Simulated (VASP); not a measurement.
# MgS (P6_3mc) in VASP: single point with PBEsol

Aim: the single point of MgS with PBEsol.

Everything below comes from runs of VASP 6.6.1. Logs are shortened: lines on timing, memory, paths and dates and some standing lists are left out, and cuts for length are marked.

## (1) The cell of the first run

The structure is hexagonal, space group P6_3mc (No. 186). The conventional cell has a = 4.035 Å, b = 4.035 Å, c = 6.432 Å, α = 90.00°, β = 90.00°, γ = 120.00°. Within 3.2 Å of Mg (site symmetry 3m) lie 4 S at 2.45 to 2.47 Å. S (site symmetry 3m) has 4 Mg at 2.45 to 2.47 Å within 3.2 Å.

## (2) Single point, PBEsol

File INCAR:

```
  PREC = Accurate
  ENCUT = 600
  EDIFF = 1E-6
  ISMEAR = 0
  SIGMA = 0.01
  LREAL = False
  LASPH = True
  NELM = 120
  ALGO = Normal
  ISIF = 2
  LWAVE = False
  LCHARG = True
  GGA = PS
  LELF = True
  LVHAR = True
  NBANDS = 16
  GGA_COMPAT = False
```

File KPOINTS:

```
Automatic mesh
0
Gamma
  3 3 2
```

File POSCAR:

```
MgS
1.0
    4.0346220000      0.0000000000      0.0000000000
   -2.0173110000      3.4940851467      0.0000000000
    0.0000000000      0.0000000000      6.4322940000
Mg S
2 2
Direct
    0.6666666667      0.3333333333      0.4957550000
    0.3333333333      0.6666666667      0.9957550000
    0.3333333333      0.6666666667      0.3792440000
    0.6666666667      0.3333333333      0.8792440000
```

Potentials or basis: VASP PAW PBE potentials, release 64 (Mg, S).

On the command line:

```bash
$ cat potpaw_PBE.64/Mg/POTCAR potpaw_PBE.64/S/POTCAR > POTCAR
$ mpirun -np 1 vasp_std > vasp.out
```

OUTCAR:

```text
PREC = Accurate
   ENCUT = 600
   EDIFF = 1E-6
   ISMEAR = 0
   LREAL = False
   LASPH = True
   NELM = 120
   ISIF = 2
   GGA = PS

 ion  position               nearest neighbor table
   1  0.667  0.333  0.496-   3 2.45   3 2.45   3 2.45   4 2.47
   2  0.333  0.667  0.996-   4 2.45   4 2.45   4 2.45   3 2.47
   3  0.333  0.667  0.379-   1 2.45   1 2.45   1 2.45   2 2.47
   4  0.667  0.333  0.879-   2 2.45   2 2.45   2 2.45   1 2.47

  LATTYP: Found a hexagonal cell.
 ALAT       =     4.0346220000
 C/A-ratio  =     1.5942742591

  Lattice vectors:

 A1 = (   4.0346220000,   0.0000000000,   0.0000000000)
 A2 = (  -2.0173110000,   3.4940851467,   0.0000000000)
 A3 = (   0.0000000000,   0.0000000000,   6.4322940000)

Analysis of symmetry for initial positions (statically):
=====================================================================
 Subroutine PRICEL returns:
 Original cell was already a primitive cell.

 Routine SETGRP: Setting up the symmetry group for a
 hexagonal supercell.

 Subroutine GETGRP returns: Found 12 space group operations
 (whereof  6 operations were pure point group operations)
 out of a pool of 24 trial point group operations.

The static configuration has the point symmetry C_3v.
 The point group associated with its full space group is C_6v.

Analysis of symmetry for dynamics (positions and initial velocities):
=====================================================================
 Subroutine PRICEL returns:
 Original cell was already a primitive cell.

 Routine SETGRP: Setting up the symmetry group for a
 hexagonal supercell.

 Subroutine GETGRP returns: Found 12 space group operations
 (whereof  6 operations were pure point group operations)
 out of a pool of 24 trial point group operations.

The dynamic configuration has the point symmetry C_3v.
 The point group associated with its full space group is C_6v.

 Subroutine INISYM returns: Found 12 space group operations
 (whereof  6 operations are pure point group operations),
 and found     1 'primitive' translations

----------------------------------------------------------------------------------------

                                     Primitive cell

  volume of cell :      90.6781

  direct lattice vectors                    reciprocal lattice vectors
     4.034622000  0.000000000  0.000000000     0.247854694  0.143098974  0.000000000
    -2.017311000  3.494085147  0.000000000     0.000000000  0.286197948  0.000000000
     0.000000000  0.000000000  6.432294000     0.000000000  0.000000000  0.155465531

  length of vectors
     4.034622000  4.034622000  6.432294000     0.286197948  0.286197948  0.155465531

  position of ions in fractional coordinates (direct lattice)
     0.666666667  0.333333333  0.495755000
     0.333333333  0.666666667  0.995755000
     0.333333333  0.666666667  0.379244000
     0.666666667  0.333333333  0.879244000

  ion indices of the primitive-cell ions
   primitive index   ion index
                 1           1
                 2           2
                 3           3
                 4           4

----------------------------------------------------------------------------------------

 KPOINTS: Automatic mesh

Automatic generation of k-mesh.
 Grid dimensions read from file:
 generate k-points for:    3    3    2

 Generating k-lattice:

  Cartesian coordinates                     Fractional coordinates (reciprocal lattice)
     0.082618231  0.047699658  0.000000000     0.333333333  0.000000000  0.000000000
     0.000000000  0.095399316  0.000000000     0.000000000  0.333333333  0.000000000
     0.000000000  0.000000000  0.077732765     0.000000000  0.000000000  0.500000000

  Length of vectors
     0.095399316  0.095399316  0.077732765

  Shift w.r.t. Gamma in fractional coordinates (k-lattice)
     0.000000000  0.000000000  0.000000000

 Subroutine IBZKPT returns following result:
 ===========================================

 Found      6 irreducible k-points:

 Following reciprocal coordinates:
            Coordinates               Weight
  0.000000  0.000000  0.000000      1.000000
  0.333333  0.000000  0.000000      6.000000
  0.333333  0.333333  0.000000      2.000000
  0.000000  0.000000  0.500000      1.000000
  0.333333  0.000000  0.500000      6.000000
  0.333333  0.333333  0.500000      2.000000
   k-points           NKPTS =      6   k-points in BZ     NKDIM =      6   number of bands    NBANDS=     16
   number of dos      NEDOS =    301   number of ions     NIONS =      4
   total plane-waves  NPLWV =  55296
   dimension x,y,z NGX =    32 NGY =   32 NGZ =   54
   dimension x,y,z NGXF=    64 NGYF=   64 NGZF=  108
   ions per type =               2   2
   NGX,Y,Z   is equivalent  to a cutoff of  13.19, 13.19, 13.96 a.u.
   NGXF,Y,Z  is equivalent  to a cutoff of  26.37, 26.37, 27.91 a.u.
 SYSTEM =  unknown system
   PREC   = accura    normal or accurate (medium, high low for compatibility)
   ISTART =      0    job   : 0-new  1-cont  2-samecut
   ICHARG =      2    charge: 1-file 2-atom 10-const
   ISPIN  =      1    spin polarized calculation?
   LNONCOLLINEAR =      F non collinear calculations
   LSORBIT =      F    spin-orbit coupling
   LASPH  =      T    aspherical Exc in radial PAW
   ENCUT  =  600.0 eV  44.10 Ry    6.64 a.u.   8.06  8.06 12.85*2*pi/ulx,y,z
   NELM   =    120;   NELMIN=  2; NELMDL= -5     # of ELM steps
   EDIFF  = 0.1E-05   stopping-criterion for ELM
   LREAL  =      F    real-space projection
   EDIFFG = 0.1E-04   stopping-criterion for IOM
   NSW    =      0    number of steps for IOM
   IBRION =     -1    ionic relax: 0-MD 1-quasi-New 2-CG
   NFREE  =      0    steps in history (QN), initial steepest desc. (CG)
   ISIF   =      2    stress and relaxation
   ISYM   =      2    0-nonsym 1-usesym 2-fastsym
   POTIM  = 0.5000    time-step for ionic-motion
   TEBEG  =    0.0;   TEEND  =   0.0 temperature during run
   PSTRESS=    0.0 pullay stress
   NELECT =      16.0000    total number of electrons
   NUPDOWN=      -1.0000    fix difference up-down
   EMIN   =  10.00;   EMAX   =-10.00  energy-range for DOS
   EFERMI =   0.00;   METHOD = LEGACY
   ISMEAR =     0;   SIGMA  =   0.01  broadening in eV -4-tet -1-fermi 0-gaus
   EFERMI_NEDOS =   21; number of points for ismear=-14 and -15
   IALGO  =     38    algorithm
   IMIX   =      4    mixing-type and parameters
     AMIX     =   0.40;   BMIX     =  1.00
     AMIX_MAG =   1.60;   BMIX_MAG =  1.00
  volume/ion in A,a.u.               =      22.67       152.98
  Fermi-wavevector in a.u.,A,eV,Ry     =   0.918221  1.735187 11.471488  0.843131
  Thomas-Fermi vector in A             =   2.043279
   LORBIT       =      0    0 simple, 1 ext, 2 COOP (PROOUT), +10 PAW based schemes
   GGA     = PS    functional components
   LHFCALC =     F    Hartree Fock is set to
   AEXX    =    0.0000 exact exchange contribution
   IVDW    =     0    specifies the selected vdW correction
   LEPSILON=     F    determine dielectric tensor
   LRPA    =     F    only Hartree local field effects (RPA)
 non-spin polarized calculation
 Gauss-broadening in eV      SIGMA  =   0.01
  energy-cutoff  :      600.00
  volume of cell :       90.68
 maximum number of plane-waves:      3038
   NGX = 17   NGY = 17   NGZ = 25

 number of electron      15.9999998 magnetization

 Free energy of the ion-electron system (eV)
  ---------------------------------------------------
  ext. energy  EPLUGINS =         0.00000000
  ---------------------------------------------------
  free energy    TOTEN  =       -17.78230294 eV

  energy without entropy =      -17.78230294  energy(sigma->0) =      -17.78230294

 E-fermi :   1.2646     XC(G=0):  -8.5595

 val. band max:        1.1645794330   @ k =   0.0000   0.0000   0.0000
 cond. band min:       4.4236009619   @ k =   0.0000   0.0000   0.0000
 fundamental gap:      3.2590215289
 Fermi energy:         1.2646456415

 k-point     1 :       0.0000    0.0000    0.0000
  band No.  band energies     occupation
      1     -10.2466      2.00000
      2      -9.5006      2.00000
      3      -2.1230      2.00000
      4       0.5771      2.00000
      5       0.5771      2.00000
      6       1.0032      2.00000
      7       1.0032      2.00000
      8       1.1646      2.00000
      9       4.4236      0.00000
     10       5.7054      0.00000
     11       8.5307      0.00000
     12       8.5307      0.00000
     13       9.2855      0.00000
     14       9.5640      0.00000
     15       9.5640      0.00000
     16      10.1169      0.00000

 k-point     2 :       0.3333    0.0000    0.0000
  band No.  band energies     occupation
      1      -9.7891      2.00000
      2      -9.3284      2.00000
      3      -1.4852      2.00000
      4      -1.2344      2.00000
      5      -0.8600      2.00000
      6       0.0352      2.00000
      7       0.6448      2.00000
      8       0.7710      2.00000
      9       6.0277      0.00000
     10       6.4629      0.00000
     11       7.0505      0.00000
     12       8.6862      0.00000
     13       8.7896      0.00000
     14       9.4873      0.00000
     15       9.6881      0.00000
     16      11.1739      0.00000

 k-point     3 :       0.3333    0.3333    0.0000
  band No.  band energies     occupation
      1      -9.3845      2.00000
      2      -9.3845      2.00000
      3      -1.3754      2.00000
      4      -1.1681      2.00000
      5      -1.1681      2.00000
      6      -0.2262      2.00000
      7      -0.2133      2.00000
      8      -0.2133      2.00000
      9       5.8266      0.00000
     10       8.0206      0.00000
     11       8.3768      0.00000
     12       8.3768      0.00000
     13       9.0131      0.00000
     14       9.0131      0.00000
     15      10.4778      0.00000
     16      11.3134      0.00000

 k-point     4 :       0.0000    0.0000    0.5000
  band No.  band energies     occupation
      1      -9.9047      2.00000
      2      -9.9047      2.00000
      3      -0.7964      2.00000
      4      -0.7964      2.00000
      5       0.7828      2.00000
      6       0.7828      2.00000
      7       0.7828      2.00000
      8       0.7828      2.00000
      9       5.9260      0.00000
     10       5.9260      0.00000
     11       8.6403      0.00000
     12       8.6403      0.00000
     13       8.6743      0.00000
     14       8.6743      0.00000
     15       8.6743      0.00000
     16       8.6743      0.00000

 k-point     5 :       0.3333    0.0000    0.5000
  band No.  band energies     occupation
      1      -9.5664      2.00000
      2      -9.5664      2.00000
      3      -1.6153      2.00000
      4      -1.6153      2.00000
      5       0.2526      2.00000
      6       0.2526      2.00000
      7       0.3707      2.00000
      8       0.3707      2.00000
      9       5.9906      0.00000
     10       5.9906      0.00000
     11       7.6784      0.00000
     12       7.6784      0.00000
     13       9.7354      0.00000
     14       9.7354      0.00000
     15      10.1615      0.00000
     16      10.1615      0.00000

 k-point     6 :       0.3333    0.3333    0.5000
  band No.  band energies     occupation
      1      -9.3775      2.00000
      2      -9.3775      2.00000
      3      -1.6870      2.00000
      4      -1.6870      2.00000
      5      -0.8841      2.00000
      6      -0.8841      2.00000
      7       0.6311      2.00000
      8       0.6311      2.00000
      9       6.8067      0.00000
     10       6.8067      0.00000
     11       7.3857      0.00000
     12       7.3857      0.00000
     13       9.4541      0.00000
     14       9.4541      0.00000
     15      10.3381      0.00000
     16      10.3381      0.00000

------------------------ aborting loop because EDIFF is reached ----------------------------------------

  FORCE on cell =-STRESS in cart. coord.  units (eV):
  Direction    XX          YY          ZZ          XY          YZ          ZX
  --------------------------------------------------------------------------------------
  -------------------------------------------------------------------------------------
  Total        0.0991551      0.0991551     -0.4857878      0.0000000      0.0000000      0.0000000
  in kB        1.7519565      1.7519565     -8.5833128      0.0000000      0.0000000      0.0000000
  external PRESSURE =      -1.6931332 kB  Pullay stress =       0.0000000 kB

 VOLUME and BASIS-vectors are now :
 -----------------------------------------------------------------------------
  energy-cutoff  :      600.00
  volume of cell :       90.68
      direct lattice vectors                 reciprocal lattice vectors
     4.034622000  0.000000000  0.000000000     0.247854694  0.143098974  0.000000000
    -2.017311000  3.494085147  0.000000000     0.000000000  0.286197948  0.000000000
     0.000000000  0.000000000  6.432294000     0.000000000  0.000000000  0.155465531

 POSITION                                       TOTAL-FORCE (eV/Angst)
 -----------------------------------------------------------------------------------
      2.01731      1.16470      3.18884         0.000000     -0.000000      0.034604
     -0.00000      2.32939      6.40499         0.000000     -0.000000      0.034604
     -0.00000      2.32939      2.43941        -0.000000      0.000000     -0.034604
      2.01731      1.16470      5.65556         0.000000     -0.000000     -0.034604
 -----------------------------------------------------------------------------------
    total drift:                               -0.000000      0.000000     -0.000204

  FREE ENERGIE OF THE ION-ELECTRON SYSTEM (eV)
  ---------------------------------------------------
  free  energy   TOTEN  =       -17.7823029375 eV

  energy  without entropy=      -17.7823029375  energy(sigma->0) =      -17.78230294
```

It took 16 s on 1 thread of Intel Xeon (Emerald Rapids), shared host; peak memory 0.22 GiB.

What came out:

| Property | Result |
| --- | --- |
| Free energy | -17.7823 eV |
| Pressure | -0.2 GPa |
| Largest force | 0.035 eV/Å |
| Band gap on the k mesh | 3.26 eV |

Forces in eV/Å, atoms in the order of the input:
```
Mg   0.000  0.000  0.035
Mg   0.000  0.000  0.035
S    0.000  0.000 -0.035
S    0.000  0.000 -0.035
```

Stress tensor (GPa, compression positive):
```
 0.18  0.00  0.00
 0.00  0.18  0.00
 0.00  0.00 -0.86
```

Levels at points of the mesh, in eV from the valence-band top:
```csv
k point,band 5,band 6,band 7,band 8,band 9,band 10,band 11,band 12
"(0.00, 0.00, 0.00)",-0.59,-0.16,-0.16,0.00,3.26,4.54,7.37,7.37
"(0.00, 0.00, 0.50)",-0.38,-0.38,-0.38,-0.38,4.76,4.76,7.48,7.48
```

Caveat: the k points lie up to 0.60 Å⁻¹ apart; the PAW data sets were made with another functional, which shifts forces and pressure a little.
